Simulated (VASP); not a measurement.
Here is a VASP 6.6.1 calculation.

The input INCAR:

```
SYSTEM = Nb2SnSe
ALGO     = Normal         ! electronic algorithm
EDIFF    = 1E-6           ! SCF threshold, eV
ENCUT    = 500            ! plane-wave cutoff, eV
GGA      = PE             ! functional
GGA_COMPAT= .FALSE.      
ISIF     = 2              ! what is computed and relaxed
ISMEAR   = 0              ! smearing method
ISPIN    = 2              ! spin polarisation
LASPH    = .TRUE.         ! aspherical terms in the spheres
LCHARG   = .FALSE.        ! write CHGCAR
LMAXMIX  = 4              ! l up to which the mixer works
LORBIT   = 11             ! projections on sites
LREAL    = .FALSE.        ! projectors in reciprocal space
LWAVE    = .FALSE.        ! write WAVECAR
MAGMOM   = 0 0 0 0        ! initial moments
NBANDS   = 35             ! bands
NELM     = 200            ! most SCF steps
PREC     = Accurate       ! precision mode
SIGMA    = 0.1            ! smearing width, eV
```

File KPOINTS:

```
k-points
0
G
  6 6 2
  0 0 0
```

Contents of POSCAR:

```
Nb2SnSe
1.0
    3.4020088507      0.0000000000      0.0000000000
   -1.7010044253      2.9462260886      0.0000000000
    0.0000000000      0.0000000000      7.7230445539
Nb Sn Se
2 1 1
Direct
    0.3333333333      0.6666666667      0.7269685724
    0.3333333333      0.6666666667      0.2730314276
    0.6666666667      0.3333333333      0.0000000000
    0.0000000000      0.0000000000      0.5000000000
```

Potentials or basis: VASP PAW PBE potentials, release 64 (Nb_sv, Sn_d, Se).

Command:

```sh
$ cat potpaw_PBE.64/Nb_sv/POTCAR potpaw_PBE.64/Sn_d/POTCAR potpaw_PBE.64/Se/POTCAR > POTCAR
$ mpirun -np 1 vasp_std > vasp.out
```

Question: Predict the net moment.

Answer: 0.00 μB per cell.

Question: What does it give for the largest force?

Answer: 0.321 eV/Å.

Question: Estimate the band gap on the k mesh.

Answer: Zero (filled and empty bands overlap).

Stress tensor (GPa, compression positive):
```
-1.02  0.00  0.00
 0.00 -1.02  0.00
 0.00  0.00  1.00
```

Caveat: the k points lie up to 0.41 Å⁻¹ apart, too coarse for converged energies and pressures of a metal; spin-orbit coupling is left out, which moves the levels of the heavy elements.

The PBE single point behind this (4 atoms in its input) took 82 s on one MPI rank of Intel Xeon 8481C. The host was shared, so the time is rough.
